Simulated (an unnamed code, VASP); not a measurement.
# One calculation of NaF, two programs

Contents of INCAR:

```
PREC = Accurate ; ENCUT = 600
EDIFF = 1E-6 ; ISMEAR = -1
SIGMA = 0.03 ; LREAL = False
LASPH = True ; NELM = 100
ALGO = Normal ; ISIF = 3
LWAVE = False ; LCHARG = False
GGA = PE ; IBRION = 2
NSW = 100 ; EDIFFG = -0.005
```

File KPOINTS:

```
regular mesh
0
Gamma
  11 11 6
```

Contents of POSCAR:

```
NaF
1.0
    3.4341359219      0.0000000000      0.0000000000
   -1.7170679609      2.9740489484      0.0000000000
    0.0000000000      0.0000000000      5.5976415526
Na F
2 2
Direct
    0.3333333333      0.6666666667      0.0000000000
    0.6666666667      0.3333333333      0.5000000000
    0.3333333333      0.6666666667      0.3760000000
    0.6666666667      0.3333333333      0.8760000000
```

Input for the unnamed code:

```yaml
crystal:
  lattice:
    - [3.4341359219, 0.0, 0.0]
    - [-1.7170679609, 2.9740489484, 0.0]
    - [0.0, 0.0, 5.5976415526]
  atoms:
    - { symbol: Na, position: [0.3333333333, 0.6666666667, 0.0] }
    - { symbol: Na, position: [0.6666666667, 0.3333333333, 0.5] }
    - { symbol: F, position: [0.3333333333, 0.6666666667, 0.376] }
    - { symbol: F, position: [0.6666666667, 0.3333333333, 0.876] }
kpoints:
  mp_grid: { grid: [11, 11, 6] }
scf:
  occupations: { method: fermi_dirac, width: 0.03 }
hamiltonian:
  xc: pbe
  pseudopotentials: { kind: paw }
output:
  forces: true
  stress: true
relax:
  f_tol: 0.005
  max_steps: 80
  cell: {}
```

Alike in both runs: task relaxation of cell and atoms; functional PBE; k mesh 11 × 11 × 6; occupations fermi-dirac, width 0.03 eV; no spin polarisation.

|  | VASP | unnamed code |
| --- | --- | --- |
| version | VASP 6.6.1 | unnamed code |
| potentials or method | VASP PAW PBE potentials, release 64 (Na_pv, F) | PAW with the unnamed code's default frozen-core files, scalar-relativistic |
| plane-wave cutoff (eV) | 600 | 420 |
| valence electrons in the cell | 28 | 32 |

VASP gave:

| Quantity | Value |
| --- | --- |
| relaxed volume (Å³/atom) | 15.50 |
| relaxed length of the cell vector where the two differ most in proportion (Å) | 3.919 |

**Question.** Which values does the unnamed code return?

**Answer.** Relaxed volume (Å³/atom): 15.66; relaxed length of the cell vector where the two differ most in proportion (Å): 3.942.

VASP's potentials hold 28 valence electrons a cell and the unnamed code's 32, so a difference there can come from the potentials and not from the codes.
